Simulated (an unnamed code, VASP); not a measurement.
CoO: VASP beside the unnamed code

```xyz
4
Lattice="3.4461 0.0000 0.0000 0.0000 3.4461 0.0000 0.0000 0.0000 4.2905" Properties=species:S:1:pos:R:3 pbc="T T T"
Co    0.0000    1.7231    0.0000
Co    1.7231    0.0000    2.1452
O     0.0000    0.0000    1.0726
O     0.0000    0.0000    3.2178
```

Alike in both runs: task single point; functional LDA; k mesh 6 × 6 × 5; occupations gaussian, width 0.05 eV; collinear spin; Hubbard terms Co d U = 4.0 eV.

```csv
,VASP,unnamed code
version,VASP 6.6.1,unnamed code
potentials or method,"VASP PAW LDA potentials, release 64 (Co_sv, O_h)","scalar-relativistic, plane waves, PAW"
plane-wave cutoff (eV),1340,420
valence electrons in the cell,46,46
```

The unnamed code gave:

```
gap on the k mesh at the Fermi level (eV)                     : none
pressure (GPa)                                                : -13.0
traceless stress, the component that is largest in VASP (GPa) : 23.88
net moment per atom (μB)                                      : 1.11
size of the moment on the site where the two differ most (μB) : 2.18
```

Task: Estimate VASP's values.

Result: gap on the k mesh at the Fermi level (eV): none; pressure (GPa): -14.2; traceless stress, the component that is largest in VASP (GPa): 24.61; net moment per atom (μB): 1.11; size of the moment on the site where the two differ most (μB): 2.30.

LDA's correlation is that of Perdew and Zunger in VASP and of Perdew and Wang (1992) in the unnamed code. Site moments also hang on the region over which each program counts them. The programs project onto different local orbitals, so the same U acts differently, and such runs can settle in different states. A gap of «none» marks a metal or a gap that the smearing closes. The unnamed code's warnings: filled band counts differ across k points, stress scf threshold loose.

Run times:

|  | VASP | unnamed code |
| --- | --- | --- |
| wall time | not given | 3.1 s |
| run on | 1 core | 2 threads |
| processor | Intel Xeon Platinum 8488C (Sapphire Rapids) | Intel Xeon 6975P-C (Granite Rapids) |
| launch command | `mpirun -np 1 vasp_std > vasp.out` | `dft run input.yaml --threads 2 --pin off --max-ram 3072MiB --backend cpu --events-out ev --progress --plain --runs-dir out` |

Each run was timed once on a shared host, so it is rough. A time includes anything else that the run computed. The unnamed code was a development build.
